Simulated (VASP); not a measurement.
# NaBRu3 (Pm-3m) in VASP: single point with PBE

Aim: the single point of NaBRu3 with PBE.

Program: VASP 6.6.1. These are calculated values, not measurements. Logs are shortened: lines on timing, memory, paths and dates and some standing lists are left out, and cuts for length are marked.

## Step 1: The cell of the first run

Symmetry: Pm-3m, No. 221, cubic system. Conventional cell: a = 4.064 Å, b = 4.064 Å, c = 4.064 Å, α = 90.00°, β = 90.00°, γ = 90.00°. Ru (site symmetry 4/mmm) has 2 B at 2.03 Å within 2.7 Å. Within 3.8 Å of Na (site symmetry m-3m) lie 12 Ru at 2.87 Å and 8 B at 3.52 Å. B (site symmetry m-3m) has 6 Ru at 2.03 Å within 2.7 Å.

## Step 2: Single point, PBE

INCAR reads:

```
ALGO = Normal ; EDIFF = 1E-6
ENCUT = 500 ; GGA = PE
GGA_COMPAT = F ; ISIF = 2
ISMEAR = -1 ; LASPH = T
LCHARG = F ; LREAL = F
LWAVE = F ; NBANDS = 34
NELM = 120 ; PREC = Accurate
SIGMA = 0.1
```

KPOINTS reads:

```
k-points
0
Gamma
  8 8 8
```

POSCAR reads:

```
NaBRu3
1.0
    4.0638320000      0.0000000000      0.0000000000
    0.0000000000      4.0638320000      0.0000000000
    0.0000000000      0.0000000000      4.0638320000
Ru Na B
3 1 1
Direct
    0.0000000000      0.5000000000      0.5000000000
    0.5000000000      0.0000000000      0.5000000000
    0.5000000000      0.5000000000      0.0000000000
    0.0000000000      0.0000000000      0.0000000000
    0.5000000000      0.5000000000      0.5000000000
```

Potentials or basis: VASP PAW PBE potentials, release 64 (Ru_pv, Na_pv, B).

Started as:

```console
$ cat potpaw_PBE.64/Ru_pv/POTCAR potpaw_PBE.64/Na_pv/POTCAR potpaw_PBE.64/B/POTCAR > POTCAR
$ mpirun -np 1 vasp_std > vasp.out
```

OUTCAR:

```text
EDIFF = 1E-6
   ENCUT = 500
   GGA = PE
   ISIF = 2
   ISMEAR = -1
   LASPH = T
   LREAL = F
   NELM = 120
   PREC = Accurate

 ion  position               nearest neighbor table
   1  0.000  0.500  0.500-   5 2.03   5 2.03   4 2.87   2 2.87   3 2.87   4 2.87   2 2.87   4 2.87
                             4 2.87   2 2.87   3 2.87   3 2.87   3 2.87   2 2.87
   2  0.500  0.000  0.500-   5 2.03   5 2.03   4 2.87   1 2.87   3 2.87   4 2.87   1 2.87   3 2.87
                             3 2.87   3 2.87   1 2.87   4 2.87   4 2.87   1 2.87
   3  0.500  0.500  0.000-   5 2.03   5 2.03   4 2.87   1 2.87   1 2.87   2 2.87   2 2.87   2 2.87
                             4 2.87   2 2.87   1 2.87   4 2.87   1 2.87   4 2.87
   4  0.000  0.000  0.000-   1 2.87   2 2.87   3 2.87   1 2.87   2 2.87   1 2.87   3 2.87   1 2.87
                             2 2.87   3 2.87   2 2.87   3 2.87
   5  0.500  0.500  0.500-   1 2.03   2 2.03   3 2.03   3 2.03   2 2.03   1 2.03

  LATTYP: Found a simple cubic cell.
 ALAT       =     4.0638320000

  Lattice vectors:

 A1 = (   4.0638320000,   0.0000000000,   0.0000000000)
 A2 = (   0.0000000000,   4.0638320000,   0.0000000000)
 A3 = (   0.0000000000,   0.0000000000,   4.0638320000)

Analysis of symmetry for initial positions (statically):
=====================================================================
 Subroutine PRICEL returns:
 Original cell was already a primitive cell.

 Routine SETGRP: Setting up the symmetry group for a
 simple cubic supercell.

 Subroutine GETGRP returns: Found 48 space group operations
 (whereof 48 operations were pure point group operations)
 out of a pool of 48 trial point group operations.

The static configuration has the point symmetry O_h .

Analysis of symmetry for dynamics (positions and initial velocities):
=====================================================================
 Subroutine PRICEL returns:
 Original cell was already a primitive cell.

 Routine SETGRP: Setting up the symmetry group for a
 simple cubic supercell.

 Subroutine GETGRP returns: Found 48 space group operations
 (whereof 48 operations were pure point group operations)
 out of a pool of 48 trial point group operations.

The dynamic configuration has the point symmetry O_h .

 Subroutine INISYM returns: Found 48 space group operations
 (whereof 48 operations are pure point group operations),
 and found     1 'primitive' translations

----------------------------------------------------------------------------------------

                                     Primitive cell

  volume of cell :      67.1131

  direct lattice vectors                    reciprocal lattice vectors
     4.063832000  0.000000000  0.000000000     0.246073164  0.000000000  0.000000000
     0.000000000  4.063832000  0.000000000     0.000000000  0.246073164  0.000000000
     0.000000000  0.000000000  4.063832000     0.000000000  0.000000000  0.246073164

  length of vectors
     4.063832000  4.063832000  4.063832000     0.246073164  0.246073164  0.246073164

  position of ions in fractional coordinates (direct lattice)
     0.000000000  0.500000000  0.500000000
     0.500000000  0.000000000  0.500000000
     0.500000000  0.500000000  0.000000000
     0.000000000  0.000000000  0.000000000
     0.500000000  0.500000000  0.500000000

  ion indices of the primitive-cell ions
   primitive index   ion index
                 1           1
                 2           2
                 3           3
                 4           4
                 5           5

----------------------------------------------------------------------------------------

 KPOINTS: k-points

Automatic generation of k-mesh.
 Grid dimensions read from file:
 generate k-points for:    8    8    8

 Generating k-lattice:

  Cartesian coordinates                     Fractional coordinates (reciprocal lattice)
     0.030759146  0.000000000  0.000000000     0.125000000  0.000000000  0.000000000
     0.000000000  0.030759146  0.000000000     0.000000000  0.125000000  0.000000000
     0.000000000  0.000000000  0.030759146     0.000000000  0.000000000  0.125000000

  Length of vectors
     0.030759146  0.030759146  0.030759146

  Shift w.r.t. Gamma in fractional coordinates (k-lattice)
     0.000000000  0.000000000  0.000000000

 Subroutine IBZKPT returns following result:
 ===========================================

 Found     35 irreducible k-points:

 Following reciprocal coordinates:
            Coordinates               Weight
  0.000000  0.000000  0.000000      1.000000
  0.125000  0.000000  0.000000      6.000000
  0.250000  0.000000  0.000000      6.000000
  0.375000  0.000000  0.000000      6.000000
  0.500000  0.000000  0.000000      3.000000
  0.125000  0.125000  0.000000     12.000000
[... 16 lines left out ...]
  0.375000  0.375000  0.125000     24.000000
  0.500000  0.375000  0.125000     24.000000
 [... further k-points ...]
   k-points           NKPTS =     35   k-points in BZ     NKDIM =     35   number of bands    NBANDS=     34
   number of dos      NEDOS =    301   number of ions     NIONS =      5
   total plane-waves  NPLWV =  27000
   dimension x,y,z NGX =    30 NGY =   30 NGZ =   30
   dimension x,y,z NGXF=    60 NGYF=   60 NGZF=   60
   ions per type =               3   1   1
   NGX,Y,Z   is equivalent  to a cutoff of  12.27, 12.27, 12.27 a.u.
   NGXF,Y,Z  is equivalent  to a cutoff of  24.55, 24.55, 24.55 a.u.
 SYSTEM =  unknown system
   PREC   = accura    normal or accurate (medium, high low for compatibility)
   ISTART =      0    job   : 0-new  1-cont  2-samecut
   ICHARG =      2    charge: 1-file 2-atom 10-const
   ISPIN  =      1    spin polarized calculation?
   LNONCOLLINEAR =      F non collinear calculations
   LSORBIT =      F    spin-orbit coupling
   LASPH  =      T    aspherical Exc in radial PAW
   ENCUT  =  500.0 eV  36.75 Ry    6.06 a.u.   7.41  7.41  7.41*2*pi/ulx,y,z
   NELM   =    120;   NELMIN=  2; NELMDL= -5     # of ELM steps
   EDIFF  = 0.1E-05   stopping-criterion for ELM
   LREAL  =      F    real-space projection
[... 7 lines left out ...]
   TEBEG  =    0.0;   TEEND  =   0.0 temperature during run
   PSTRESS=    0.0 pullay stress
   NELECT =      52.0000    total number of electrons
   NUPDOWN=      -1.0000    fix difference up-down
   EMIN   =  10.00;   EMAX   =-10.00  energy-range for DOS
   EFERMI =   0.00;   METHOD = LEGACY
   ISMEAR =    -1;   SIGMA  =   0.10  broadening in eV -4-tet -1-fermi 0-gaus
   EFERMI_NEDOS =   21; number of points for ismear=-14 and -15
   IALGO  =     38    algorithm
   IMIX   =      4    mixing-type and parameters
     AMIX     =   0.40;   BMIX     =  1.00
     AMIX_MAG =   1.60;   BMIX_MAG =  1.00
  volume/ion in A,a.u.               =      13.42        90.58
  Fermi-wavevector in a.u.,A,eV,Ry     =   1.503627  2.841444 30.761344  2.260895
  Thomas-Fermi vector in A             =   2.614713
   LORBIT       =      0    0 simple, 1 ext, 2 COOP (PROOUT), +10 PAW based schemes
   GGA     = PE    functional components
   LHFCALC =     F    Hartree Fock is set to
   AEXX    =    0.0000 exact exchange contribution
   IVDW    =     0    specifies the selected vdW correction
   LEPSILON=     F    determine dielectric tensor
   LRPA    =     F    only Hartree local field effects (RPA)
 non-spin polarized calculation
  energy-cutoff  :      500.00
  volume of cell :       67.11
 maximum number of plane-waves:      1743
 NGX is ok and might be reduce to    30

 number of electron      52.0000024 magnetization

 Free energy of the ion-electron system (eV)
  ---------------------------------------------------
  ext. energy  EPLUGINS =         0.00000000
  ---------------------------------------------------
  free energy    TOTEN  =       -33.12315826 eV

  energy without entropy =      -32.90204204  energy(sigma->0) =      -33.01260015

 E-fermi :   8.2069     XC(G=0): -12.3352

 val. band max:        8.1973893207   @ k =   0.3750   0.2500   0.0000
 cond. band min:       8.2301542855   @ k =   0.5000   0.3750   0.0000
 fundamental gap:      0.0327649648
 Fermi energy:         8.2068980470

 k-point     1 :       0.0000    0.0000    0.0000
  band No.  band energies     occupation
      1     -34.3842      2.00000
      2     -34.3842      2.00000
      3     -34.3842      2.00000
      4     -33.9525      2.00000
      5     -33.9525      2.00000
      6     -33.9525      2.00000
[... 26 lines left out ...]
     33      15.6309      0.00000
     34      15.6309      0.00000

 k-point     2 :       0.1250    0.0000    0.0000
  band No.  band energies     occupation
      1     -34.3781      2.00000
      2     -34.3781      2.00000
      3     -34.3727      2.00000
      4     -33.9549      2.00000
      5     -33.9549      2.00000
      6     -33.9530      2.00000
[... 26 lines left out ...]
     33      15.7941      0.00000
     34      15.7941      0.00000

 k-point     3 :       0.2500    0.0000    0.0000
  band No.  band energies     occupation
      1     -34.3627      2.00000
      2     -34.3627      2.00000
      3     -34.3420      2.00000
      4     -33.9634      2.00000
      5     -33.9634      2.00000
      6     -33.9577      2.00000
[... 26 lines left out ...]
     33      16.2614      0.00000
     34      16.2614      0.00000
[... 704 lines left out ...]
 k-point    23 :       0.3750    0.3750    0.1250
  band No.  band energies     occupation
      1     -34.4889      2.00000
      2     -34.2596      2.00000
      3     -34.1469      2.00000
      4     -34.1167      2.00000
      5     -34.0315      2.00000
      6     -34.0262      2.00000
[... 26 lines left out ...]
     33      15.9868      0.00000
     34      16.6782      0.00000

 k-point    24 :       0.5000    0.3750    0.1250
  band No.  band energies     occupation
      1     -34.4981      2.00000
      2     -34.2518      2.00000
      3     -34.1290      2.00000
      4     -34.1251      2.00000
      5     -34.0440      2.00000
      6     -34.0276      2.00000
[... 26 lines left out ...]
     33      16.3863      0.00000
     34      16.4428      0.00000

 [... further k-points ...]

------------------------ aborting loop because EDIFF is reached ----------------------------------------

  FORCE on cell =-STRESS in cart. coord.  units (eV):
  Direction    XX          YY          ZZ          XY          YZ          ZX
  --------------------------------------------------------------------------------------
  -------------------------------------------------------------------------------------
  Total        4.3444276      4.3444276      4.3444276      0.0000000     -0.0000000     -0.0000000
  in kB      103.7136485    103.7136485    103.7136485      0.0000000     -0.0000000     -0.0000000
  external PRESSURE =     103.7136485 kB  Pullay stress =       0.0000000 kB

 VOLUME and BASIS-vectors are now :
 -----------------------------------------------------------------------------
  energy-cutoff  :      500.00
  volume of cell :       67.11
      direct lattice vectors                 reciprocal lattice vectors
     4.063832000  0.000000000  0.000000000     0.246073164  0.000000000  0.000000000
     0.000000000  4.063832000  0.000000000     0.000000000  0.246073164  0.000000000
     0.000000000  0.000000000  4.063832000     0.000000000  0.000000000  0.246073164

 POSITION                                       TOTAL-FORCE (eV/Angst)
 -----------------------------------------------------------------------------------
      0.00000      2.03192      2.03192         0.000000      0.000000      0.000000
      2.03192      0.00000      2.03192         0.000000      0.000000      0.000000
      2.03192      2.03192      0.00000         0.000000      0.000000      0.000000
      0.00000      0.00000      0.00000         0.000000      0.000000      0.000000
      2.03192      2.03192      2.03192         0.000000      0.000000      0.000000
 -----------------------------------------------------------------------------------
    total drift:                                0.000000      0.000000     -0.000000

  FREE ENERGIE OF THE ION-ELECTRON SYSTEM (eV)
  ---------------------------------------------------
  free  energy   TOTEN  =       -33.1231582646 eV

  energy  without entropy=      -32.9020420420  energy(sigma->0) =      -33.01260015
```

Run time: 51 s. Hardware: 1 thread of Intel Xeon (Emerald Rapids), shared host; peak memory 0.21 GiB.

What came out:

```yaml
Free_energy: -33.1232 eV
Pressure: 10.4 GPa
Band_gap_on_the_k_mesh: zero (bands 26 and 27 overlap by 1.63 eV)
```

Caveat: the cell stands under pressure.

The gap in the log of VASP goes by the Fermi energy; the results here count the filled bands.